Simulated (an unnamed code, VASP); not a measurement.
Two plane-wave programs on KCdCO3F

INCAR

```
ALGO = Normal ; EDIFF = 1E-6
ENCUT = 700 ; GGA = PE
GGA_COMPAT = False ; ISIF = 2
ISMEAR = -1 ; LASPH = True
LCHARG = True ; LELF = True
LREAL = False ; LVHAR = True
LWAVE = False ; NBANDS = 38
NELM = 120 ; PREC = Accurate
SIGMA = 0.02
```

KPOINTS

```
k-points
0
Gamma
  6 6 6
```

The input POSCAR:

```
KCdCO3F
1.0
    5.0419290554      0.0000000000      0.0000000000
   -2.5209645277      4.3664386461      0.0000000000
    0.0000000000      0.0000000000      4.4240642867
K Cd C O F
1 1 1 3 1
Direct
    0.0000000000      0.0000000000      0.0000000000
    0.6666666667      0.3333333333      0.5000000000
    0.3333333333      0.6666666667      0.5000000000
    0.1864134963      0.3728269925      0.5000000000
    0.1864134963      0.8135865037      0.5000000000
    0.6271730075      0.8135865037      0.5000000000
    0.6666666667      0.3333333333      0.0000000000
```

Input for the unnamed code:

```yaml
crystal:
  lattice:
    - [5.0419290554, 0.0, 0.0]
    - [-2.5209645277, 4.3664386461, 0.0]
    - [0.0, 0.0, 4.4240642867]
  atoms:
    - { symbol: K, position: [0.0, 0.0, 0.0] }
    - { symbol: Cd, position: [0.6666666667, 0.3333333333, 0.5] }
    - { symbol: C, position: [0.3333333333, 0.6666666667, 0.5] }
    - { symbol: O, position: [0.1864134963, 0.3728269925, 0.5] }
    - { symbol: O, position: [0.1864134963, 0.8135865037, 0.5] }
    - { symbol: O, position: [0.6271730075, 0.8135865037, 0.5] }
    - { symbol: F, position: [0.6666666667, 0.3333333333, 0.0] }
kpoints:
  mp_grid: { grid: [6, 6, 6] }
  band_path:
    path:
      - [[0.0, 0.0, 0.0], [0.5, 1.261318849264e-16, 0.0], [0.3333333333333, 0.3333333333333, 0.0], [0.0, 0.0, 0.0], [0.0, 0.0, 0.5], [0.5, 1.261318849264e-16, 0.5], [0.3333333333333, 0.3333333333333, 0.5], [0.0, 0.0, 0.5]]
      - [[0.5, 1.261318849264e-16, 0.5], [0.5, 1.261318849264e-16, 0.0]]
      - [[0.3333333333333, 0.3333333333333, 0.5], [0.3333333333333, 0.3333333333333, 0.0]]
    npoints: 10
hamiltonian:
  xc: pbe
scf:
  occupations: { method: fermi_dirac, width: 0.02 }
  n_extra_bands: 5
output:
  forces: true
  stress: true
  eigenvalues: true
  write_density: true
  write_potential: true
  elf: true
  volumetric_format: npy
```

Alike in both runs: task single point; functional PBE; k mesh 6 × 6 × 6; occupations fermi-dirac, width 0.02 eV; no spin polarisation.

|  | VASP | unnamed code |
| --- | --- | --- |
| version | VASP 6.6.1 | unnamed code |
| potentials or method | VASP PAW PBE potentials, release 64 (K_sv, Cd_sv_GW, C, O, F) | plane waves, PAW |
| plane-wave cutoff (eV) | 700 | 420 |
| valence electrons in the cell | 58 | 58 |

|  | VASP | unnamed code | unnamed code less VASP |
| --- | --- | --- | --- |
| gap on the k mesh at the Fermi level (eV) | 2.02 | 2.03 | +0.002 |
| pressure (GPa) | 4.4 | 4.1 | -0.32 |
| traceless stress, the component that is largest in VASP (GPa) | -1.60 | -1.07 | +0.528 |
| rms of the force components (eV/Å) | 0.272 | 0.172 | -0.1002 |

Atom by atom the forces differ by 0.100 eV/Å (rms over components).

How long it took:

|  | unnamed code | VASP |
| --- | --- | --- |
| wall time | 7.7 s | not given |
| run on | 4 threads | 1 core |
| processor | Arm Neoverse V1 | AMD EPYC 9R45 (Zen 5) |
| launch command | `dft run input.yaml --threads 4 --pin off --max-ram 9216MiB --backend cpu --events-out ev --progress --plain --runs-dir out` | `mpirun -np 1 vasp_std > vasp.out` |

Each run was timed once on a shared host, so it is rough. A time includes anything else that the run computed. The unnamed code was a development build. These times show the scale of the cost.
